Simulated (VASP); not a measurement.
# ZnSe (Imm2) in VASP: notebook

The runs below take ZnSe through single point, with PBE.

Program: VASP 6.6.1. These are calculated values, not measurements. Logs are shortened: lines on timing, memory, paths and dates and some standing lists are left out, and cuts for length are marked.

## 1. The cell of the first run

It takes space group Imm2 (No. 44, orthorhombic). Conventional cell: a = 4.027 Å, b = 4.094 Å, c = 5.790 Å, α = 90.00°, β = 90.00°, γ = 90.00°. Within 3.3 Å of Zn (site symmetry mm2) lie 4 Se at 2.49 to 2.50 Å. Se (site symmetry mm2) has 4 Zn at 2.49 to 2.50 Å within 3.3 Å.

## 2. Single point, PBE (strained cell)

INCAR

```
PREC = Accurate ; ENCUT = 500
EDIFF = 1E-6 ; ISMEAR = 0
SIGMA = 0.02 ; LREAL = F
LASPH = T ; NELM = 120
ALGO = Normal ; ISIF = 2
LWAVE = F ; LCHARG = F
GGA = PE ; NBANDS = 16
GGA_COMPAT = F
```

KPOINTS

```
Automatic mesh
0
Gamma
  8 8 8
```

POSCAR

```
ZnSe
1.0
   -0.0236935292      2.8714371452      2.8951306744
    2.8714371452     -0.0236935292      2.8951306744
    2.8477436160      2.8477436160      0.0000000000
Zn Se
1 1
Direct
   -0.0012229009     -0.0012229009      0.0012229009
    0.2512229009      0.2512229009      0.2487770991
```

Potentials or basis: VASP PAW PBE potentials, release 64 (Zn, Se).

Started as:

```console
$ cat potpaw_PBE.64/Zn/POTCAR potpaw_PBE.64/Se/POTCAR > POTCAR
$ mpirun -np 1 vasp_std > vasp.out
```

OUTCAR:

```text
PREC = Accurate
   ENCUT = 500
   EDIFF = 1E-6
   ISMEAR = 0
   LREAL = F
   LASPH = T
   NELM = 120
   ISIF = 2
   GGA = PE

 ion  position               nearest neighbor table
   1  0.999  0.999  0.001-   2 2.49   2 2.49   2 2.50   2 2.50
   2  0.251  0.251  0.249-   1 2.49   1 2.49   1 2.50   1 2.50

  LATTYP: Found a body centered orthorhombic cell.
 ALAT       =     4.0273176439
 B/A-ratio  =     1.0166402123
 C/A-ratio  =     1.4377463763

  Lattice vectors:

 A1 = (   0.0236935292,  -2.8714371452,  -2.8951306744)
 A2 = (  -0.0236935292,   2.8714371452,  -2.8951306744)
 A3 = (   2.8714371452,  -0.0236935292,   2.8951306744)

Analysis of symmetry for initial positions (statically):
=====================================================================
 Subroutine PRICEL returns:
 Original cell was already a primitive cell.

 Routine SETGRP: Setting up the symmetry group for a
 body centered orthorhombic supercell.

 Subroutine GETGRP returns: Found  4 space group operations
 (whereof  4 operations were pure point group operations)
 out of a pool of  8 trial point group operations.

The static configuration has the point symmetry C_2v.

Analysis of symmetry for dynamics (positions and initial velocities):
=====================================================================
 Subroutine PRICEL returns:
 Original cell was already a primitive cell.

 Routine SETGRP: Setting up the symmetry group for a
 body centered orthorhombic supercell.

 Subroutine GETGRP returns: Found  4 space group operations
 (whereof  4 operations were pure point group operations)
 out of a pool of  8 trial point group operations.

The dynamic configuration has the point symmetry C_2v.

 Subroutine INISYM returns: Found  4 space group operations
 (whereof  4 operations are pure point group operations),
 and found     1 'primitive' translations

----------------------------------------------------------------------------------------

                                     Primitive cell

  volume of cell :      47.7383

  direct lattice vectors                    reciprocal lattice vectors
    -0.023693529  2.871437145  2.895130674    -0.172703776  0.172703776  0.172703776
     2.871437145 -0.023693529  2.895130674     0.172703776 -0.172703776  0.172703776
     2.847743616  2.847743616  0.000000000     0.175577604  0.175577604 -0.172703776

  length of vectors
[... 81 lines left out ...]
   NELM   =    120;   NELMIN=  2; NELMDL= -5     # of ELM steps
   EDIFF  = 0.1E-05   stopping-criterion for ELM
   LREAL  =      F    real-space projection
   EDIFFG = 0.1E-04   stopping-criterion for IOM
   NSW    =      0    number of steps for IOM
   IBRION =     -1    ionic relax: 0-MD 1-quasi-New 2-CG
   NFREE  =      0    steps in history (QN), initial steepest desc. (CG)
   ISIF   =      2    stress and relaxation
   ISYM   =      2    0-nonsym 1-usesym 2-fastsym
   POTIM  = 0.5000    time-step for ionic-motion
   TEBEG  =    0.0;   TEEND  =   0.0 temperature during run
   PSTRESS=    0.0 pullay stress
   NELECT =      18.0000    total number of electrons
   NUPDOWN=      -1.0000    fix difference up-down
   EMIN   =  10.00;   EMAX   =-10.00  energy-range for DOS
   EFERMI =   0.00;   METHOD = LEGACY
   ISMEAR =     0;   SIGMA  =   0.02  broadening in eV -4-tet -1-fermi 0-gaus
   EFERMI_NEDOS =   21; number of points for ismear=-14 and -15
   IALGO  =     38    algorithm
   IMIX   =      4    mixing-type and parameters
     AMIX     =   0.40;   BMIX     =  1.00
     AMIX_MAG =   1.60;   BMIX_MAG =  1.00
  volume/ion in A,a.u.               =      23.87       161.08
  Fermi-wavevector in a.u.,A,eV,Ry     =   1.182705  2.234989 19.031722  1.398792
  Thomas-Fermi vector in A             =   2.318954
   LORBIT       =      0    0 simple, 1 ext, 2 COOP (PROOUT), +10 PAW based schemes
   GGA     = PE    functional components
   LHFCALC =     F    Hartree Fock is set to
   AEXX    =    0.0000 exact exchange contribution
   IVDW    =     0    specifies the selected vdW correction
   LEPSILON=     F    determine dielectric tensor
   LRPA    =     F    only Hartree local field effects (RPA)
 non-spin polarized calculation
 Gauss-broadening in eV      SIGMA  =   0.02
  energy-cutoff  :      500.00
  volume of cell :       47.74
 maximum number of plane-waves:      1243
 NGX is ok and might be reduce to    30
   NGX = 15   NGY = 15   NGZ = 15

 number of electron      18.0000008 magnetization

 Free energy of the ion-electron system (eV)
  ---------------------------------------------------
  ext. energy  EPLUGINS =         0.00000000
  ---------------------------------------------------
  free energy    TOTEN  =        -6.02990940 eV

  energy without entropy =       -6.02990940  energy(sigma->0) =       -6.02990940

 E-fermi :   1.3727     XC(G=0):  -9.1056

 val. band max:        1.2696163665   @ k =   0.0000   0.0000   0.0000
 cond. band min:       2.3143411653   @ k =   0.0000   0.0000   0.0000
 fundamental gap:      1.0447247988
 Fermi energy:         1.3727052907

 k-point     1 :       0.0000    0.0000    0.0000
  band No.  band energies     occupation
      1     -11.7486      2.00000
      2      -5.1707      2.00000
      3      -5.1692      2.00000
      4      -5.1648      2.00000
      5      -4.8412      2.00000
      6      -4.8401      2.00000
[... 433 lines left out ...]
      3      -5.1096      2.00000
      4      -5.1029      2.00000
      5      -4.8541      2.00000
      6      -4.8290      2.00000
[... 8 lines left out ...]
     15      12.6439      0.00000
     16      13.1920      0.00000

 [... further k-points ...]

------------------------ aborting loop because EDIFF is reached ----------------------------------------

  FORCE on cell =-STRESS in cart. coord.  units (eV):
  Direction    XX          YY          ZZ          XY          YZ          ZX
  --------------------------------------------------------------------------------------
  -------------------------------------------------------------------------------------
  Total       -0.1315403     -0.1315403     -0.2192142      0.1839096      0.0000000      0.0000000
  in kB       -4.4147092     -4.4147092     -7.3571906      6.1723091      0.0000000      0.0000000
  external PRESSURE =      -5.3955363 kB  Pullay stress =       0.0000000 kB

 VOLUME and BASIS-vectors are now :
 -----------------------------------------------------------------------------
  energy-cutoff  :      500.00
  volume of cell :       47.74
      direct lattice vectors                 reciprocal lattice vectors
    -0.023693529  2.871437145  2.895130674    -0.172703776  0.172703776  0.172703776
     2.871437145 -0.023693529  2.895130674     0.172703776 -0.172703776  0.172703776
     2.847743616  2.847743616  0.000000000     0.175577604  0.175577604 -0.172703776

 POSITION                                       TOTAL-FORCE (eV/Angst)
 -----------------------------------------------------------------------------------
      2.84774      2.84774      5.78318         0.000000      0.000000     -0.002258
      1.42387      1.42387      1.45465        -0.000000     -0.000000      0.002258
 -----------------------------------------------------------------------------------
    total drift:                               -0.000000     -0.000000      0.000210

  FREE ENERGIE OF THE ION-ELECTRON SYSTEM (eV)
  ---------------------------------------------------
  free  energy   TOTEN  =        -6.0299094032 eV

  energy  without entropy=       -6.0299094032  energy(sigma->0) =       -6.02990940
```

Run time: 67 s. Hardware: 1 thread of AMD EPYC (Zen 4), shared host; peak memory 0.19 GiB.

What came out:

```yaml
Free_energy: -6.0299 eV
Pressure: -0.5 GPa
Band_gap_on_the_k_mesh: 1.04 eV
```

Forces on the atoms (eV/Å):
```
Zn   0.000  0.000 -0.002
Se   0.000  0.000  0.002
```

Stress tensor (GPa, compression positive):
```
-0.44  0.62  0.00
 0.62 -0.44  0.00
 0.00  0.00 -0.74
```

Caveat: the cell differs from its parent crystal (strained cell).

## 3. Single point, PBE

INCAR

```
SYSTEM = ZnSe
PREC     = Accurate       ! precision mode
ENCUT    = 500            ! plane-wave cutoff, eV
EDIFF    = 1E-6           ! SCF threshold, eV
ISMEAR   = 0              ! smearing method
SIGMA    = 0.01           ! smearing width, eV
LREAL    = .FALSE.        ! projectors in reciprocal space
LASPH    = .TRUE.         ! aspherical terms in the spheres
NELM     = 120            ! most SCF steps
ALGO     = Normal         ! electronic algorithm
ISIF     = 2              ! what is computed and relaxed
LWAVE    = .FALSE.        ! write WAVECAR
LCHARG   = .FALSE.        ! write CHGCAR
GGA      = PE             ! functional
NBANDS   = 16             ! bands
GGA_COMPAT= .FALSE.
```

KPOINTS

```
Automatic mesh
0
G
  8 8 8
  0 0 0
```

POSCAR

```
ZnSe
1.0
   -0.0240276655      2.8711030090      2.8951306744
    2.8711030090     -0.0240276655      2.8951306744
    2.8470753435      2.8470753435      0.0000000000
Zn Se
1 1
Direct
   -0.0012438518     -0.0012438518      0.0012438518
    0.2512438518      0.2512438518      0.2487561482
```

Potentials or basis: VASP PAW PBE potentials, release 64 (Zn, Se).

Started as:

```console
$ cat potpaw_PBE.64/Zn/POTCAR potpaw_PBE.64/Se/POTCAR > POTCAR
$ mpirun -np 1 vasp_std > vasp.out
```

OUTCAR:

```text
SYSTEM = ZnSe
   PREC = Accurate
   ENCUT = 500
   EDIFF = 1E-6
   ISMEAR = 0
   LREAL = .FALSE.
   LASPH = .TRUE.
   NELM = 120
   ISIF = 2
   GGA = PE

 ion  position               nearest neighbor table
   1  0.999  0.999  0.001-   2 2.49   2 2.49   2 2.50   2 2.50
   2  0.251  0.251  0.249-   1 2.49   1 2.49   1 2.50   1 2.50

  LATTYP: Found a body centered orthorhombic cell.
 ALAT       =     4.0263725639
 B/A-ratio  =     1.0168788406
 C/A-ratio  =     1.4380838477

  Lattice vectors:

[... 644 lines left out ...]
------------------------ aborting loop because EDIFF is reached ----------------------------------------

  FORCE on cell =-STRESS in cart. coord.  units (eV):
  Direction    XX          YY          ZZ          XY          YZ          ZX
  --------------------------------------------------------------------------------------
  -------------------------------------------------------------------------------------
  Total       -0.1272688     -0.1272688     -0.2162009      0.1864252      0.0000000      0.0000000
  in kB       -4.2723550     -4.2723550     -7.2577634      6.2582061      0.0000000      0.0000000
  external PRESSURE =      -5.2674911 kB  Pullay stress =       0.0000000 kB

 VOLUME and BASIS-vectors are now :
 -----------------------------------------------------------------------------
  energy-cutoff  :      500.00
  volume of cell :       47.73
      direct lattice vectors                 reciprocal lattice vectors
    -0.024027665  2.871103009  2.895130674    -0.172703776  0.172703776  0.172703776
     2.871103009 -0.024027665  2.895130674     0.172703776 -0.172703776  0.172703776
     2.847075343  2.847075343  0.000000000     0.175618816  0.175618816 -0.172703776

 POSITION                                       TOTAL-FORCE (eV/Angst)
 -----------------------------------------------------------------------------------
      2.84708      2.84708      5.78306        -0.000000     -0.000000     -0.002155
      1.42354      1.42354      1.45477         0.000000      0.000000      0.002155
 -----------------------------------------------------------------------------------
    total drift:                               -0.000000     -0.000000      0.000211

  FREE ENERGIE OF THE ION-ELECTRON SYSTEM (eV)
  ---------------------------------------------------
  free  energy   TOTEN  =        -6.0298971607 eV

  energy  without entropy=       -6.0298971607  energy(sigma->0) =       -6.02989716
```

OSZICAR:

```text
N       E                     dE             d eps       ncg     rms          rms(c)
DAV:   1     0.864015328491E+02    0.86402E+02   -0.85849E+03  3048   0.123E+03
DAV:   2    -0.858686720083E+00   -0.87260E+02   -0.82225E+02  3424   0.245E+02
DAV:   3    -0.627649488519E+01   -0.54178E+01   -0.53974E+01  3712   0.601E+01
DAV:   4    -0.632081712541E+01   -0.44322E-01   -0.44318E-01  3720   0.588E+00
DAV:   5    -0.632103688057E+01   -0.21976E-03   -0.21975E-03  3784   0.370E-01    0.436E+00
DAV:   6    -0.604768550118E+01    0.27335E+00   -0.53448E-01  4528   0.229E+01    0.336E+00
DAV:   7    -0.602965891103E+01    0.18027E-01   -0.14769E-01  3496   0.337E+00    0.144E+00
DAV:   8    -0.602952106422E+01    0.13785E-03   -0.41807E-03  3840   0.597E-01    0.429E-01
DAV:   9    -0.602979171099E+01   -0.27065E-03   -0.10543E-03  3608   0.241E-01    0.682E-02
DAV:  10    -0.602989132957E+01   -0.99619E-04   -0.14397E-04  3976   0.894E-02    0.169E-02
DAV:  11    -0.602989583541E+01   -0.45058E-05   -0.26703E-05  3520   0.376E-02    0.488E-03
DAV:  12    -0.602989705193E+01   -0.12165E-05   -0.31220E-06  4024   0.114E-02    0.329E-03
DAV:  13    -0.602989716066E+01   -0.10873E-06   -0.63630E-07  2944   0.629E-03
   1 F= -.60298972E+01 E0= -.60298972E+01  d E =-.312378E-50
```

It took 64 s on 1 thread of Intel Xeon 8481C, shared host; peak memory 0.22 GiB.

Results:

```
Free energy            : -6.0299 eV
Pressure               : -0.5 GPa
Band gap on the k mesh : 1.04 eV
```

Forces in eV/Å, atoms in the order of the input:
```
Zn   0.000  0.000 -0.002
Se   0.000  0.000  0.002
```

Stress tensor (GPa, compression positive):
```
-0.43  0.63  0.00
 0.63 -0.43  0.00
 0.00  0.00 -0.73
```

Levels at points of the mesh, in eV from the valence-band top:
| k point | band 6 | band 7 | band 8 | band 9 | band 10 | band 11 | band 12 | band 13 |
| --- | --- | --- | --- | --- | --- | --- | --- | --- |
| (0.00, 0.00, 0.00) | -6.11 | -0.09 | -0.08 | 0.00 | 1.04 | 5.66 | 5.76 | 5.85 |
| (0.50, 0.00, 0.00) | -5.97 | -5.00 | -0.87 | -0.78 | 2.46 | 6.32 | 6.43 | 8.37 |
| (0.50, 0.50, 0.00) | -5.96 | -4.63 | -2.13 | -1.97 | 3.02 | 3.49 | 10.30 | 10.86 |
| (0.00, 0.00, 0.50) | -5.96 | -4.97 | -0.88 | -0.88 | 2.35 | 6.28 | 6.30 | 8.38 |
| (0.50, 0.00, 0.50) | -5.95 | -4.59 | -2.10 | -2.08 | 3.02 | 3.37 | 10.33 | 10.82 |

## 4. Single point, PBE (strained cell)

INCAR

```
PREC = Accurate
ENCUT = 500
EDIFF = 1E-6
ISMEAR = 0
SIGMA = 0.02
LREAL = F
LASPH = T
NELM = 120
ALGO = Normal
ISIF = 2
LWAVE = F
LCHARG = F
GGA = PE
NBANDS = 16
GGA_COMPAT = F
```

KPOINTS

```
Automatic mesh
0
Gamma
  8 8 8
```

POSCAR is that of step 3.

Started as:

```console
$ cat potpaw_PBE.64/Zn/POTCAR potpaw_PBE.64/Se/POTCAR > POTCAR
$ mpirun -np 1 vasp_std > vasp.out
```

Wall time 77 s (1 thread of Intel Xeon (Emerald Rapids), shared host); peak memory 0.22 GiB.

It converged, with:

```
Free energy            : -6.0299 eV
Pressure               : -0.5 GPa
Band gap on the k mesh : 1.04 eV
```

Forces on the atoms (eV/Å):
```
Zn   0.000  0.000 -0.002
Se   0.000  0.000  0.002
```

Stress tensor (GPa, compression positive):
```
-0.43  0.63  0.00
 0.63 -0.43  0.00
 0.00  0.00 -0.73
```

Levels at points of the mesh, in eV from the valence-band top:
| k point | band 5 | band 6 | band 7 | band 8 | band 9 | band 10 | band 11 | band 12 | band 13 | band 14 |
| --- | --- | --- | --- | --- | --- | --- | --- | --- | --- | --- |
| (0.00, 0.00, 0.00) | -6.11 | -6.11 | -0.09 | -0.08 | 0.00 | 1.04 | 5.66 | 5.76 | 5.85 | 9.69 |
| (0.50, 0.00, 0.00) | -6.10 | -5.97 | -5.00 | -0.87 | -0.78 | 2.46 | 6.32 | 6.43 | 8.37 | 10.70 |
| (0.50, 0.50, 0.00) | -6.07 | -5.96 | -4.63 | -2.13 | -1.97 | 3.02 | 3.49 | 10.30 | 10.86 | 10.88 |
| (0.00, 0.00, 0.50) | -6.09 | -5.96 | -4.97 | -0.88 | -0.88 | 2.35 | 6.28 | 6.30 | 8.38 | 10.70 |
| (0.50, 0.00, 0.50) | -6.07 | -5.95 | -4.59 | -2.10 | -2.08 | 3.02 | 3.37 | 10.33 | 10.82 | 10.95 |

Caveat: the cell differs from its parent crystal (strained cell).

## 5. Summary

| cell | smearing | gap on the mesh (eV) | pressure (GPa) |
| --- | --- | --- | --- |
| a = 4.078, b = 4.078, c = 4.027 Å, angles 60.4, 60.4, 60.3°, 2 atoms | gaussian 0.02 eV | 1.04 | -0.5 |
| a = 4.077, b = 4.077, c = 4.026 Å, angles 60.4, 60.4, 60.3°, 2 atoms | gaussian 0.01 eV | 1.04 | -0.5 |
| a = 4.077, b = 4.077, c = 4.026 Å, angles 60.4, 60.4, 60.3°, 2 atoms | gaussian 0.02 eV | 1.04 | -0.5 |

Alike in all rows: task single point; level PBE; potentials or basis VASP PAW PBE potentials, release 64 (Zn, Se); no spin polarisation; k mesh 8 × 8 × 8; cutoff (eV) 500.

Absolute energies hang on the potentials; compare differences alone.
